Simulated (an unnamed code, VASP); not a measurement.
# Ti in VASP and in the unnamed code

Contents of INCAR:

```
SYSTEM = Ti
  PREC = Accurate
  ENCUT = 520
  EDIFF = 1E-6
  ISMEAR = 0
  SIGMA = 0.15
  LREAL = .FALSE.
  LASPH = .TRUE.
  NELM = 60
  ALGO = Fast
  ISIF = 2
  LWAVE = .FALSE.
  LCHARG = .TRUE.
  GGA = PS
  LELF = .TRUE.
  LVHAR = .TRUE.
  NBANDS = 19
```

Contents of KPOINTS:

```
Automatic mesh
0
G
  24 24 14
  0 0 0
```

POSCAR

```
Ti
1.0
    2.8536458056      0.0000000000      0.0000000000
   -1.4268229028      2.4713297610      0.0000000000
    0.0000000000      0.0000000000      4.7427757261
Ti
2
Direct
    0.3333333333      0.6666666667      0.2500000000
    0.6666666667      0.3333333333      0.7500000000
```

Input for the unnamed code:

```yaml
crystal:
  lattice:
    - [2.8536458056, 0.0, 0.0]
    - [-1.4268229028, 2.471329761, 0.0]
    - [0.0, 0.0, 4.7427757261]
  atoms:
    - { symbol: Ti, position: [0.3333333333, 0.6666666667, 0.25] }
    - { symbol: Ti, position: [0.6666666667, 0.3333333333, 0.75] }
basis:
  ecutwfc: 420
kpoints:
  mp_grid: { grid: [24, 24, 14] }
hamiltonian:
  xc: pbesol
scf:
  occupations: { method: gaussian, width: 0.15 }
output:
  forces: true
  stress: true
  eigenvalues: true
```

Alike in both runs: task single point; functional PBEsol; k mesh 24 × 24 × 14; occupations gaussian, width 0.15 eV; no spin polarisation.

```csv
,VASP,unnamed code
version,VASP 6.6.1,unnamed code
potentials or method,"VASP PAW PBE potentials, release 64 (Ti_sv)","scalar-relativistic, plane waves, PAW"
plane-wave cutoff (eV),520,420
valence electrons in the cell,24,24
```

```csv
,VASP,unnamed code,unnamed code less VASP
gap on the k mesh at the Fermi level (eV),none,none,-
pressure (GPa),-0.4,0.0,+0.40
"traceless stress, the component that is largest in VASP (GPa)",-3.58,-3.61,-0.025
```

VASP's potentials were made for PBE, not for PBEsol. A gap of «none» marks a metal or a gap that the smearing closes.

Cost of the runs:

|  | VASP | unnamed code |
| --- | --- | --- |
| wall time | not given | 7.6 s |
| run on | 1 core | 1 thread |
| processor | Intel Xeon Platinum 8375C (Ice Lake) | Intel Xeon 6975P-C (Granite Rapids) |
| launch command | `mpirun -np 1 vasp_std > vasp.out` | `dft run input.yaml --threads 1 --pin off --max-ram 2560MiB --backend cpu --events-out ev --progress --plain --runs-dir out` |

Each run was timed once on a host shared with other jobs, which can slow it. A run may also have computed things that aren't shown. The unnamed code was a development build.
